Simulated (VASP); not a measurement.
# ScPd3 (Pm-3m) in VASP: a series of runs

The runs below take ScPd3 through single point, with LDA.

Everything below comes from runs of VASP 6.6.1. Logs are shortened: lines on timing, memory, paths and dates and some standing lists are left out, and cuts for length are marked.

## (1) The cell of the first run

The structure is cubic, space group Pm-3m (No. 221). Conventional cell: a = 3.982 Å, b = 3.982 Å, c = 3.982 Å, α = 90.00°, β = 90.00°, γ = 90.00°. Within 3.7 Å of Sc (site symmetry m-3m) lie 12 Pd at 2.82 Å. Pd (site symmetry 4/mmm) has 4 Sc at 2.82 Å and 8 Pd at 2.82 Å within 3.7 Å.

## (2) Single point, LDA

Input file INCAR:

```
  ALGO = Normal
  EDIFF = 1E-6
  ENCUT = 500
  GGA_COMPAT = False
  ISIF = 2
  ISMEAR = -1
  LASPH = True
  LCHARG = True
  LELF = True
  LREAL = False
  LVHAR = True
  LWAVE = False
  NBANDS = 28
  NELM = 120
  PREC = Accurate
  SIGMA = 0.1
```

Input file KPOINTS:

```
k-points
0
Gamma
  5 5 5
```

Input file POSCAR:

```
ScPd3
1.0
    3.9820000000      0.0000000000      0.0000000000
    0.0000000000      3.9820000000      0.0000000000
    0.0000000000      0.0000000000      3.9820000000
Sc Pd
1 3
Direct
    0.0000000000      0.0000000000      0.0000000000
    0.0000000000      0.5000000000      0.5000000000
    0.5000000000      0.0000000000      0.5000000000
    0.5000000000      0.5000000000      0.0000000000
```

Potentials or basis: VASP PAW LDA potentials, release 64 (Sc_sv, Pd).

On the command line:

```bash
$ cat potpaw_LDA.64/Sc_sv/POTCAR potpaw_LDA.64/Pd/POTCAR > POTCAR
$ mpirun -np 1 vasp_std > vasp.out
```

OUTCAR:

```text
EDIFF = 1E-6
   ENCUT = 500
   ISIF = 2
   ISMEAR = -1
   LASPH = True
   LREAL = False
   NELM = 120
   PREC = Accurate

 ion  position               nearest neighbor table
   1  0.000  0.000  0.000-   2 2.82   3 2.82   4 2.82   2 2.82   3 2.82   2 2.82   4 2.82   2 2.82
                             3 2.82   4 2.82   3 2.82   4 2.82
   2  0.000  0.500  0.500-   1 2.82   3 2.82   4 2.82   1 2.82   4 2.82   1 2.82   3 2.82   1 2.82
                             3 2.82   4 2.82   4 2.82   3 2.82
   3  0.500  0.000  0.500-   1 2.82   2 2.82   4 2.82   1 2.82   4 2.82   2 2.82   4 2.82   4 2.82
                             1 2.82   2 2.82   1 2.82   2 2.82
   4  0.500  0.500  0.000-   1 2.82   2 2.82   3 2.82   2 2.82   3 2.82   1 2.82   3 2.82   3 2.82
                             1 2.82   2 2.82   2 2.82   1 2.82

  LATTYP: Found a simple cubic cell.
 ALAT       =     3.9820000000

  Lattice vectors:

 A1 = (   3.9820000000,   0.0000000000,   0.0000000000)
 A2 = (   0.0000000000,   3.9820000000,   0.0000000000)
 A3 = (   0.0000000000,   0.0000000000,   3.9820000000)

Analysis of symmetry for initial positions (statically):
=====================================================================
 Subroutine PRICEL returns:
 Original cell was already a primitive cell.

 Routine SETGRP: Setting up the symmetry group for a
 simple cubic supercell.

 Subroutine GETGRP returns: Found 48 space group operations
 (whereof 48 operations were pure point group operations)
 out of a pool of 48 trial point group operations.

The static configuration has the point symmetry O_h .

Analysis of symmetry for dynamics (positions and initial velocities):
=====================================================================
 Subroutine PRICEL returns:
 Original cell was already a primitive cell.

 Routine SETGRP: Setting up the symmetry group for a
 simple cubic supercell.

 Subroutine GETGRP returns: Found 48 space group operations
 (whereof 48 operations were pure point group operations)
 out of a pool of 48 trial point group operations.

The dynamic configuration has the point symmetry O_h .

 Subroutine INISYM returns: Found 48 space group operations
 (whereof 48 operations are pure point group operations),
 and found     1 'primitive' translations

----------------------------------------------------------------------------------------

                                     Primitive cell

  volume of cell :      63.1399

  direct lattice vectors                    reciprocal lattice vectors
     3.982000000  0.000000000  0.000000000     0.251130085  0.000000000  0.000000000
     0.000000000  3.982000000  0.000000000     0.000000000  0.251130085  0.000000000
     0.000000000  0.000000000  3.982000000     0.000000000  0.000000000  0.251130085

  length of vectors
     3.982000000  3.982000000  3.982000000     0.251130085  0.251130085  0.251130085

  position of ions in fractional coordinates (direct lattice)
     0.000000000  0.000000000  0.000000000
     0.000000000  0.500000000  0.500000000
     0.500000000  0.000000000  0.500000000
     0.500000000  0.500000000  0.000000000

  ion indices of the primitive-cell ions
   primitive index   ion index
                 1           1
                 2           2
                 3           3
                 4           4

----------------------------------------------------------------------------------------

 KPOINTS: k-points

Automatic generation of k-mesh.
 Grid dimensions read from file:
 generate k-points for:    5    5    5

 Generating k-lattice:

  Cartesian coordinates                     Fractional coordinates (reciprocal lattice)
     0.050226017  0.000000000  0.000000000     0.200000000  0.000000000  0.000000000
     0.000000000  0.050226017  0.000000000     0.000000000  0.200000000  0.000000000
     0.000000000  0.000000000  0.050226017     0.000000000  0.000000000  0.200000000

  Length of vectors
     0.050226017  0.050226017  0.050226017

  Shift w.r.t. Gamma in fractional coordinates (k-lattice)
     0.000000000  0.000000000  0.000000000

 Subroutine IBZKPT returns following result:
 ===========================================

 Found     10 irreducible k-points:

 Following reciprocal coordinates:
            Coordinates               Weight
  0.000000  0.000000  0.000000      1.000000
  0.200000  0.000000  0.000000      6.000000
  0.400000  0.000000  0.000000      6.000000
  0.200000  0.200000  0.000000     12.000000
  0.400000  0.200000  0.000000     24.000000
  0.400000  0.400000  0.000000     12.000000
  0.200000  0.200000  0.200000      8.000000
  0.400000  0.200000  0.200000     24.000000
  0.400000  0.400000  0.200000     24.000000
  0.400000  0.400000  0.400000      8.000000
   k-points           NKPTS =     10   k-points in BZ     NKDIM =     10   number of bands    NBANDS=     28
   number of dos      NEDOS =    301   number of ions     NIONS =      4
   total plane-waves  NPLWV =  27000
   dimension x,y,z NGX =    30 NGY =   30 NGZ =   30
   dimension x,y,z NGXF=    60 NGYF=   60 NGZF=   60
   ions per type =               1   3
   NGX,Y,Z   is equivalent  to a cutoff of  12.52, 12.52, 12.52 a.u.
   NGXF,Y,Z  is equivalent  to a cutoff of  25.05, 25.05, 25.05 a.u.
 SYSTEM =  unknown system
   PREC   = accura    normal or accurate (medium, high low for compatibility)
   ISTART =      0    job   : 0-new  1-cont  2-samecut
   ICHARG =      2    charge: 1-file 2-atom 10-const
   ISPIN  =      1    spin polarized calculation?
   LNONCOLLINEAR =      F non collinear calculations
   LSORBIT =      F    spin-orbit coupling
   LASPH  =      T    aspherical Exc in radial PAW
   ENCUT  =  500.0 eV  36.75 Ry    6.06 a.u.   7.26  7.26  7.26*2*pi/ulx,y,z
   NELM   =    120;   NELMIN=  2; NELMDL= -5     # of ELM steps
   EDIFF  = 0.1E-05   stopping-criterion for ELM
   LREAL  =      F    real-space projection
[... 7 lines left out ...]
   TEBEG  =    0.0;   TEEND  =   0.0 temperature during run
   PSTRESS=    0.0 pullay stress
   NELECT =      41.0000    total number of electrons
   NUPDOWN=      -1.0000    fix difference up-down
   EMIN   =  10.00;   EMAX   =-10.00  energy-range for DOS
   EFERMI =   0.00;   METHOD = LEGACY
   ISMEAR =    -1;   SIGMA  =   0.10  broadening in eV -4-tet -1-fermi 0-gaus
   EFERMI_NEDOS =   21; number of points for ismear=-14 and -15
   IALGO  =     38    algorithm
   IMIX   =      4    mixing-type and parameters
     AMIX     =   0.40;   BMIX     =  1.00
     AMIX_MAG =   1.60;   BMIX_MAG =  1.00
  volume/ion in A,a.u.               =      15.78       106.52
  Fermi-wavevector in a.u.,A,eV,Ry     =   1.417647  2.678965 27.343953  2.009724
  Thomas-Fermi vector in A             =   2.538856
   LORBIT       =      0    0 simple, 1 ext, 2 COOP (PROOUT), +10 PAW based schemes
   GGA     = CA    functional components
   LHFCALC =     F    Hartree Fock is set to
   AEXX    =    0.0000 exact exchange contribution
   IVDW    =     0    specifies the selected vdW correction
   LEPSILON=     F    determine dielectric tensor
   LRPA    =     F    only Hartree local field effects (RPA)
 non-spin polarized calculation
  energy-cutoff  :      500.00
  volume of cell :       63.14
 maximum number of plane-waves:      1611
 NGX is ok and might be reduce to    30

 number of electron      40.9999986 magnetization

 Free energy of the ion-electron system (eV)
  ---------------------------------------------------
  ext. energy  EPLUGINS =         0.00000000
  ---------------------------------------------------
  free energy    TOTEN  =       -29.73408472 eV

  energy without entropy =      -29.64938795  energy(sigma->0) =      -29.69173634

 E-fermi :   8.1315     XC(G=0): -12.8649

 val. band max:        8.0543641377   @ k =   0.2000   0.2000   0.2000
 cond. band min:       8.2641231304   @ k =   0.0000   0.0000   0.0000
 fundamental gap:      0.2097589928
 Fermi energy:         8.1314798812

 k-point     1 :       0.0000    0.0000    0.0000
  band No.  band energies     occupation
      1     -40.3833      2.00000
      2     -19.3566      2.00000
      3     -19.3566      2.00000
      4     -19.3566      2.00000
      5       1.5047      2.00000
      6       3.2723      2.00000
[... 20 lines left out ...]
     27      12.1405      0.00000
     28      12.1405      0.00000

 k-point     2 :       0.2000    0.0000    0.0000
  band No.  band energies     occupation
      1     -40.3824      2.00000
      2     -19.3719      2.00000
      3     -19.3583      2.00000
      4     -19.3583      2.00000
      5       1.9658      2.00000
      6       3.5167      2.00000
[... 20 lines left out ...]
     27      13.5928      0.00000
     28      13.5928      0.00000

 k-point     3 :       0.4000    0.0000    0.0000
  band No.  band energies     occupation
      1     -40.3808      2.00000
      2     -19.3965      2.00000
      3     -19.3611      2.00000
      4     -19.3611      2.00000
      5       3.0927      2.00000
      6       3.9006      2.00000
[... 20 lines left out ...]
     27      15.8983      0.00000
     28      15.8983      0.00000

 k-point     4 :       0.2000    0.2000    0.0000
  band No.  band energies     occupation
      1     -40.3816      2.00000
      2     -19.3750      2.00000
      3     -19.3686      2.00000
      4     -19.3599      2.00000
      5       2.3893      2.00000
      6       3.7360      2.00000
[... 20 lines left out ...]
     27      13.0073      0.00000
     28      14.6955      0.00000

 k-point     5 :       0.4000    0.2000    0.0000
  band No.  band energies     occupation
      1     -40.3803      2.00000
      2     -19.3937      2.00000
      3     -19.3715      2.00000
      4     -19.3626      2.00000
      5       3.4305      2.00000
      6       4.1754      2.00000
[... 20 lines left out ...]
     27      14.1142      0.00000
     28      15.5759      0.00000

 k-point     6 :       0.4000    0.4000    0.0000
  band No.  band energies     occupation
      1     -40.3794      2.00000
      2     -19.3901      2.00000
      3     -19.3876      2.00000
      4     -19.3651      2.00000
      5       4.1333      2.00000
      6       4.5886      2.00000
[... 20 lines left out ...]
     27      13.0744      0.00000
     28      13.7721      0.00000

 k-point     7 :       0.2000    0.2000    0.2000
  band No.  band energies     occupation
      1     -40.3809      2.00000
      2     -19.3781      2.00000
      3     -19.3685      2.00000
      4     -19.3685      2.00000
      5       2.7269      2.00000
      6       3.8570      2.00000
[... 20 lines left out ...]
     27      13.0123      0.00000
     28      13.5453      0.00000

 k-point     8 :       0.4000    0.2000    0.2000
  band No.  band energies     occupation
      1     -40.3799      2.00000
      2     -19.3911      2.00000
      3     -19.3742      2.00000
      4     -19.3683      2.00000
      5       3.4963      2.00000
      6       4.0928      2.00000
[... 20 lines left out ...]
     27      14.2305      0.00000
     28      14.3279      0.00000

 k-point     9 :       0.4000    0.4000    0.2000
  band No.  band energies     occupation
      1     -40.3792      2.00000
      2     -19.3875      2.00000
      3     -19.3845      2.00000
      4     -19.3706      2.00000
      5       3.7251      2.00000
      6       4.0406      2.00000
[... 20 lines left out ...]
     27      12.8342      0.00000
     28      13.3812      0.00000

 k-point    10 :       0.4000    0.4000    0.4000
  band No.  band energies     occupation
      1     -40.3790      2.00000
      2     -19.3832      2.00000
      3     -19.3796      2.00000
      4     -19.3796      2.00000
      5       3.4809      2.00000
      6       3.6237      2.00000
[... 20 lines left out ...]
     27      12.1051      0.00000
     28      12.1051      0.00000

------------------------ aborting loop because EDIFF is reached ----------------------------------------

  FORCE on cell =-STRESS in cart. coord.  units (eV):
  Direction    XX          YY          ZZ          XY          YZ          ZX
  --------------------------------------------------------------------------------------
  -------------------------------------------------------------------------------------
  Total       -3.7820733     -3.7820733     -3.7820733     -0.0000000      0.0000000     -0.0000000
  in kB      -95.9702790    -95.9702790    -95.9702790     -0.0000000      0.0000000     -0.0000000
  external PRESSURE =     -95.9702790 kB  Pullay stress =       0.0000000 kB

 VOLUME and BASIS-vectors are now :
 -----------------------------------------------------------------------------
  energy-cutoff  :      500.00
  volume of cell :       63.14
      direct lattice vectors                 reciprocal lattice vectors
     3.982000000  0.000000000  0.000000000     0.251130085  0.000000000  0.000000000
     0.000000000  3.982000000  0.000000000     0.000000000  0.251130085  0.000000000
     0.000000000  0.000000000  3.982000000     0.000000000  0.000000000  0.251130085

 POSITION                                       TOTAL-FORCE (eV/Angst)
 -----------------------------------------------------------------------------------
      0.00000      0.00000      0.00000         0.000000      0.000000      0.000000
      0.00000      1.99100      1.99100         0.000000      0.000000      0.000000
      1.99100      0.00000      1.99100         0.000000      0.000000      0.000000
      1.99100      1.99100      0.00000         0.000000      0.000000      0.000000
 -----------------------------------------------------------------------------------
    total drift:                                0.000000      0.000000     -0.000000

  FREE ENERGIE OF THE ION-ELECTRON SYSTEM (eV)
  ---------------------------------------------------
  free  energy   TOTEN  =       -29.7340847190 eV

  energy  without entropy=      -29.6493879519  energy(sigma->0) =      -29.69173634
```

Wall time 17 s (1 thread of Intel Xeon (Emerald Rapids), shared host); peak memory 0.15 GiB.

What came out:

- Free energy: -29.7341 eV
- Pressure: -9.6 GPa
- Band gap on the k mesh: zero (an odd number of electrons rules out a gap without spin polarisation)

Caveat: the cell stands under tension.

(Continued in part 2 of 2.)

The gap in the log of VASP goes by the Fermi energy; the results here count the filled bands.